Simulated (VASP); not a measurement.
Input of a VASP 6.6.1 run:

INCAR

```
SYSTEM = Zr3S2
PREC     = Accurate       ! precision mode
ENCUT    = 500            ! plane-wave cutoff, eV
EDIFF    = 1E-6           ! SCF threshold, eV
ISMEAR   = 0              ! smearing method
SIGMA    = 0.2            ! smearing width, eV
LREAL    = .False.        ! projectors in reciprocal space
LASPH    = .True.         ! aspherical terms in the spheres
NELM     = 120            ! most SCF steps
ALGO     = Normal         ! electronic algorithm
ISIF     = 2              ! what is computed and relaxed
LWAVE    = .False.        ! write WAVECAR
LCHARG   = .False.        ! write CHGCAR
GGA      = PE             ! functional
NBANDS   = 32             ! bands
GGA_COMPAT= .False.
```

The input KPOINTS:

```
regular mesh
0
Gamma
  4 4 3
  0 0 0
```

POSCAR

```
Zr3S2
1.0
    4.1387705840      0.0000000000      0.0000000000
   -2.0693852920      3.5842804662      0.0000000000
    0.0000000000      0.0000000000      6.3832933445
Zr S
3 2
Direct
    0.0000000000      0.0000000000      0.0000000000
    0.6666666667      0.3333333333      0.3506582322
    0.3333333333      0.6666666667      0.6493417678
    0.6666666667      0.3333333333      0.7846968637
    0.3333333333      0.6666666667      0.2153031363
```

Potentials or basis: VASP PAW PBE potentials, release 64 (Zr_sv, S).

Launch:

```console
$ cat potpaw_PBE.64/Zr_sv/POTCAR potpaw_PBE.64/S/POTCAR > POTCAR
$ mpirun -np 1 vasp_std > vasp.out
```

Problem. Predict the band gap on the k mesh.

Solution. Zero (bands 24 and 25 overlap by 0.66 eV).

Problem. Predict the pressure.

Solution. 0.1 GPa.

Problem. Predict the largest force.

Solution. 0.031 eV/Å.

Forces on the atoms (eV/Å):
```
Zr   0.000  0.000  0.000
Zr   0.000  0.000 -0.001
Zr   0.000  0.000  0.001
S    0.000  0.000 -0.031
S    0.000  0.000  0.031
```

Caveat: the k points lie up to 0.44 Å⁻¹ apart, too coarse for converged energies and pressures of a metal.

Time and hardware: the PBE single point behind this (5 atoms in its input) needed 23 s (wall time) on one MPI rank of Intel Xeon (Emerald Rapids). The host was shared, so the time is rough.
